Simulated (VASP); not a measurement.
Si32HC32 (a cell with a defect): single point with PBEsol

Si32HC32 (a cell with a defect):

```
Si C H
1.0
     8.71371    0.00000    0.00000
     0.00000    8.71371    0.00000
     0.00000    0.00000    8.71371
Si C H
32 32 1
Direct
  0.00000 0.00000 0.00000
  0.00000 0.00000 0.50000
  0.00000 0.50000 0.00000
  0.00000 0.50000 0.50000
  0.50000 0.00000 0.00000
  0.50000 0.00000 0.50000
  0.50000 0.50000 0.00000
  0.50000 0.50000 0.50000
  0.25000 0.25000 0.00000
  0.25000 0.25000 0.50000
  0.25000 0.75000 0.00000
  0.25000 0.75000 0.50000
  0.75000 0.25000 0.00000
  0.75000 0.25000 0.50000
  0.75000 0.75000 0.00000
  0.75000 0.75000 0.50000
  0.25000 0.00000 0.25000
  0.25000 0.00000 0.75000
  0.25000 0.50000 0.25000
  0.25000 0.50000 0.75000
  0.75000 0.00000 0.25000
  0.75000 0.00000 0.75000
  0.75000 0.50000 0.25000
  0.75000 0.50000 0.75000
  0.00000 0.25000 0.25000
  0.00000 0.25000 0.75000
  0.00000 0.75000 0.25000
  0.00000 0.75000 0.75000
  0.50000 0.25000 0.25000
  0.50000 0.25000 0.75000
  0.50000 0.75000 0.25000
  0.50000 0.75000 0.75000
  0.12500 0.12500 0.12500
  0.12500 0.12500 0.62500
  0.12500 0.62500 0.12500
  0.12500 0.62500 0.62500
  0.62500 0.12500 0.12500
  0.62500 0.12500 0.62500
  0.62500 0.62500 0.12500
  0.62500 0.62500 0.62500
  0.37500 0.37500 0.12500
  0.37500 0.37500 0.62500
  0.37500 0.87500 0.12500
  0.37500 0.87500 0.62500
  0.87500 0.37500 0.12500
  0.87500 0.37500 0.62500
  0.87500 0.87500 0.12500
  0.87500 0.87500 0.62500
  0.37500 0.12500 0.37500
  0.37500 0.12500 0.87500
  0.37500 0.62500 0.37500
  0.37500 0.62500 0.87500
  0.87500 0.12500 0.37500
  0.87500 0.12500 0.87500
  0.87500 0.62500 0.37500
  0.87500 0.62500 0.87500
  0.12500 0.37500 0.37500
  0.12500 0.37500 0.87500
  0.12500 0.87500 0.37500
  0.12500 0.87500 0.87500
  0.62500 0.37500 0.37500
  0.62500 0.37500 0.87500
  0.62500 0.87500 0.37500
  0.62500 0.87500 0.87500
  0.37500 0.37500 0.37500
```

```
Program                : VASP 6.6.1
Task                   : single point
Functional             : PBEsol
Potentials or basis    : VASP PAW PBE potentials, release 64 (Si, C, H)
Cutoff                 : 520 eV
k mesh                 : 1 × 1 × 1, shifted
Occupations            : fermi-dirac, width 0.05 eV
Spin                   : no spin polarisation
Dipole correction      : no
Charge                 : 1
Further INCAR settings : LREAL = Auto; ALGO = Normal; EDIFF = 1e-06; NBANDS = 166; ISYM = 0; NELECT = 256.0
```

- Largest force: 0.684 eV/Å

Forces on the atoms (eV/Å):
```
Si  -0.019 -0.019 -0.019
Si  -0.043 -0.043  0.056
Si  -0.043  0.056 -0.043
Si  -0.069  0.175  0.175
Si   0.056 -0.043 -0.043
Si   0.175 -0.069  0.175
Si   0.175  0.175 -0.069
Si   0.395  0.395  0.395
Si  -0.175 -0.175 -0.069
Si  -0.395 -0.395  0.395
Si  -0.056  0.043 -0.043
Si  -0.175  0.069  0.175
Si   0.043 -0.056 -0.043
Si   0.069 -0.175  0.175
Si   0.019  0.019 -0.019
Si   0.043  0.043  0.056
Si  -0.175 -0.069 -0.175
Si  -0.056 -0.043  0.043
Si  -0.395  0.395 -0.395
Si  -0.175  0.175  0.069
Si   0.043 -0.043 -0.056
Si   0.019 -0.019  0.019
Si   0.069  0.175 -0.175
Si   0.043  0.056  0.043
Si  -0.069 -0.175 -0.175
Si  -0.043 -0.056  0.043
Si  -0.043  0.043 -0.056
Si  -0.019  0.019  0.019
Si   0.395 -0.395 -0.395
Si   0.175 -0.175  0.069
Si   0.175  0.069 -0.175
Si   0.056  0.043  0.043
C    0.054  0.054  0.054
C   -0.004 -0.004  0.010
C   -0.004  0.010 -0.004
C    0.054 -0.049 -0.049
C    0.010 -0.004 -0.004
C   -0.049  0.054 -0.049
C   -0.049 -0.049  0.054
C    0.010  0.010  0.010
C   -0.003 -0.003 -0.117
C   -0.003 -0.003  0.122
C   -0.003 -0.003  0.098
C   -0.003 -0.003 -0.092
C   -0.003 -0.003  0.098
C   -0.003 -0.003 -0.092
C   -0.003 -0.003  0.024
C   -0.003 -0.003 -0.019
C   -0.003 -0.117 -0.003
C   -0.003  0.098 -0.003
C   -0.003  0.122 -0.003
C   -0.003 -0.092 -0.003
C   -0.003  0.098 -0.003
C   -0.003  0.024 -0.003
C   -0.003 -0.092 -0.003
C   -0.003 -0.019 -0.003
C   -0.117 -0.003 -0.003
C    0.098 -0.003 -0.003
C    0.098 -0.003 -0.003
C    0.024 -0.003 -0.003
C    0.122 -0.003 -0.003
C   -0.092 -0.003 -0.003
C   -0.092 -0.003 -0.003
C   -0.019 -0.003 -0.003
H    0.000  0.000  0.000
```

Levels at points of the mesh, in eV from the Fermi level:
```tsv
k point	band 124	band 125	band 126	band 127	band 128	band 129	band 130	band 131	band 132	band 133
(0.25, 0.25, 0.25)	-0.49	-0.49	-0.48	-0.11	-0.11	0.07	2.28	2.28	2.71	3.58
```

Run time: 28 min on 1 thread of Oxide Virtual Turin-like Processor, with other jobs on the host, peak memory 0.8 GiB.

Caveat: the cell carries a net charge on a neutralising background, which shifts energy and pressure; the cell is charged against a uniform background, so pressure and absolute levels hang on convention; the PAW data sets were made with another functional, which shifts forces and pressure a little.
